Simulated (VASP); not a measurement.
Wanted: the native input for a VASP 6.6.1 run.

| Property | Result |
| --- | --- |
| Task | single point |
| Functional | PBEsol |
| Potentials or basis | VASP PAW PBE potentials, release 64 (Br) |
| Cutoff | 520 eV |
| k mesh | 12 × 12 × 4 |
| Occupations | gaussian, width 0.01 eV |
| Spin | no spin polarisation |
| Dipole correction | no |
| Further INCAR settings | ALGO = Normal; EDIFF = 1e-06; NBANDS = 22 |

The structure of Br lies in POSCAR:

```
Br
1.0
    4.1195463932      0.0000000000      0.0000000000
   -2.0597731966      3.5676318285      0.0000000000
    0.0000000000      0.0000000000      9.3877468107
Br
4
Direct
    0.3333333333      0.6666666667      0.3741240624
    0.6666666667      0.3333333333      0.8741240624
    0.6666666667      0.3333333333      0.6258759376
    0.3333333333      0.6666666667      0.1258759376
```

These files were run (other wordings do the same):

INCAR

```
SYSTEM = Br
PREC     = Accurate       ! precision mode
ENCUT    = 520            ! plane-wave cutoff, eV
EDIFF    = 1E-6           ! SCF threshold, eV
ISMEAR   = 0              ! smearing method
SIGMA    = 0.01           ! smearing width, eV
LREAL    = .FALSE.        ! projectors in reciprocal space
LASPH    = .TRUE.         ! aspherical terms in the spheres
NELM     = 100            ! most SCF steps
ALGO     = Normal         ! electronic algorithm
ISIF     = 2              ! what is computed and relaxed
LWAVE    = .FALSE.        ! write WAVECAR
LCHARG   = .FALSE.        ! write CHGCAR
GGA      = PS             ! functional
NBANDS   = 22             ! bands
```

KPOINTS

```
Automatic mesh
0
G
  12 12 4
  0 0 0
```

Potentials or basis: VASP PAW PBE potentials, release 64 (Br).

Run with:

```bash
$ cat potpaw_PBE.64/Br/POTCAR > POTCAR
$ mpirun -np 1 vasp_std > vasp.out
```

It gave:

```
Pressure               : 0.0 GPa
Largest force          : 0.026 eV/Å
Band gap on the k mesh : 0.26 eV (least direct gap 0.31 eV)
```

Caveat: this functional lacks dispersion, which holds the molecules together, so the pressure and a relaxed volume are unreliable; the PAW data sets were made with another functional, which shifts forces and pressure a little.

Run time: 65 s on 1 thread of AMD EPYC 9R45 96-Core Processor (Zen 5), on a shared host, peak memory 0.27 GiB.
